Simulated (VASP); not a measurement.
Ga17N15 (a cell with a defect): relaxation of the atoms with PBE

Ga17N15 (a cell with a defect):

```
CELL_PARAMETERS angstrom
4.54848 4.54848 4.54848
-4.54848 4.54848 -4.54848
-4.54848 -4.54848 4.54848
ATOMIC_POSITIONS crystal
Ga 0.46714 0.71714 0.71714
Ga 0.49821 0.50663 0.00000
Ga 0.75000 0.50663 0.74821
Ga 0.50842 0.25179 0.25179
Ga 0.75000 0.28286 0.00000
Ga 0.00179 0.25179 0.75842
Ga 0.49821 0.00000 0.50663
Ga 0.75000 0.00000 0.28286
Ga 0.03286 0.00000 0.00000
Ga 0.25663 0.00000 0.74821
Ga 0.75000 0.74821 0.50663
Ga 0.00179 0.75842 0.25179
Ga 0.25663 0.74821 0.00000
Ga 0.99158 0.49337 0.49337
Ga 0.24337 0.49337 0.24158
Ga 0.24337 0.24158 0.49337
Ga 0.75000 0.00000 0.00000
N 0.75000 0.74280 0.25863
N 0.00863 0.74280 0.00000
N 0.75000 0.50000 0.50000
N 0.00720 0.51582 0.25720
N 0.25000 0.50000 0.00000
N 0.75000 0.25863 0.74280
N 0.00720 0.25720 0.51582
N 0.26582 0.25720 0.25720
N 0.49280 0.25863 0.00000
N 0.00863 0.00000 0.74280
N 0.25000 0.00000 0.50000
N 0.49280 0.00000 0.25863
N 0.23418 0.74137 0.74137
N 0.49137 0.74137 0.48418
N 0.49137 0.48418 0.74137
```

| Quantity | Value |
| --- | --- |
| Program | VASP 6.6.1 |
| Task | relaxation of the atoms |
| Functional | PBE |
| Potentials or basis | VASP PAW PBE potentials, release 64 (Ga_d, N) |
| Cutoff | 520 eV |
| k mesh | 2 × 2 × 2, shifted |
| Occupations | gaussian, width 0.01 eV |
| Spin | no spin polarisation |
| Dipole correction | no |
| Charge | -2 |
| Further INCAR settings | LREAL = Auto; ALGO = Normal; EDIFF = 1e-06; IBRION = 2; EDIFFG = -0.025; NSW = 65; NELECT = 298.0 |

The energy gained by relaxing is 3.5 meV/atom. The ionic steps are 4. The largest force after relaxing is 0.019 eV/Å.

Forces in eV/Å, atoms in the order of the input:
```
Ga   0.007 -0.007 -0.007
Ga  -0.006  0.003 -0.006
Ga  -0.003  0.006 -0.006
Ga   0.003  0.006  0.006
Ga  -0.007  0.007 -0.007
Ga  -0.006 -0.003  0.006
Ga  -0.006 -0.006  0.003
Ga  -0.007 -0.007  0.007
Ga   0.007  0.007  0.007
Ga   0.006  0.006  0.003
Ga  -0.003 -0.006  0.006
Ga  -0.006  0.006 -0.003
Ga   0.006  0.003  0.006
Ga   0.003 -0.006 -0.006
Ga   0.006 -0.003 -0.006
Ga   0.006 -0.006 -0.003
Ga   0.000  0.000  0.000
N   -0.018 -0.006  0.006
N    0.006  0.018  0.006
N    0.000  0.000  0.000
N   -0.006  0.006 -0.018
N    0.000  0.000  0.000
N   -0.018  0.006 -0.006
N   -0.006 -0.018  0.006
N    0.018  0.006  0.006
N   -0.006  0.018 -0.006
N    0.006  0.006  0.018
N    0.000  0.000  0.000
N   -0.006 -0.006  0.018
N    0.018 -0.006 -0.006
N    0.006 -0.018 -0.006
N    0.006 -0.006 -0.018
```

The path:
| step | energy change (eV) | largest force (eV/Å) | pressure (GPa) |
| --- | --- | --- | --- |
| 1 | 0.0000 | 0.9549 | 19.19 |
| 2 | -0.0983 | 0.3447 | 19.27 |
| 3 | -0.1112 | 0.0578 | 19.23 |
| 4 | -0.1121 | 0.0194 | 19.18 |

Final structure:
```
Ga N
1.0
     4.54848    4.54848    4.54848
    -4.54848    4.54848   -4.54848
    -4.54848   -4.54848    4.54848
Ga N
17 15
Direct
  0.47154 0.72154 0.72154
  0.49861 0.50718 0.00000
  0.75000 0.50718 0.74861
  0.50857 0.25139 0.25139
  0.75000 0.27846 0.00000
  0.00139 0.25139 0.75857
  0.49861 0.00000 0.50718
  0.75000 0.00000 0.27846
  0.02846 0.00000 0.00000
  0.25718 0.00000 0.74861
  0.75000 0.74861 0.50718
  0.00139 0.75857 0.25139
  0.25718 0.74861 0.00000
  0.99143 0.49282 0.49282
  0.24282 0.49282 0.24143
  0.24282 0.24143 0.49282
  0.75000 0.00000 0.00000
  0.75000 0.74150 0.25983
  0.00983 0.74150 0.00000
  0.75000 0.50000 0.50000
  0.00850 0.51833 0.25850
  0.25000 0.50000 0.00000
  0.75000 0.25983 0.74150
  0.00850 0.25850 0.51833
  0.26833 0.25850 0.25850
  0.49150 0.25983 0.00000
  0.00983 0.00000 0.74150
  0.25000 0.00000 0.50000
  0.49150 0.00000 0.25983
  0.23167 0.74017 0.74017
  0.49017 0.74017 0.48167
  0.49017 0.48167 0.74017
```

Levels at points of the mesh, in eV from the Fermi level:
| k point | band 146 | band 147 | band 148 | band 149 | band 150 | band 151 | band 152 | band 153 |
| --- | --- | --- | --- | --- | --- | --- | --- | --- |
| (0.25, 0.25, 0.25) | -2.30 | -0.06 | -0.06 | -0.06 | 2.18 | 2.18 | 2.18 | 2.65 |

Wall time 6.3 min on 4 MPI ranks on Intel(R) Xeon(R) Platinum 8259CL CPU @ 2.50GHz (Skylake/Cascade Lake), with other jobs on the host, peak memory 0.38 GiB a rank.

Caveat: the cell carries a net charge on a neutralising background, which shifts energy and pressure; the cell is charged against a uniform background, so pressure and absolute levels hang on convention.
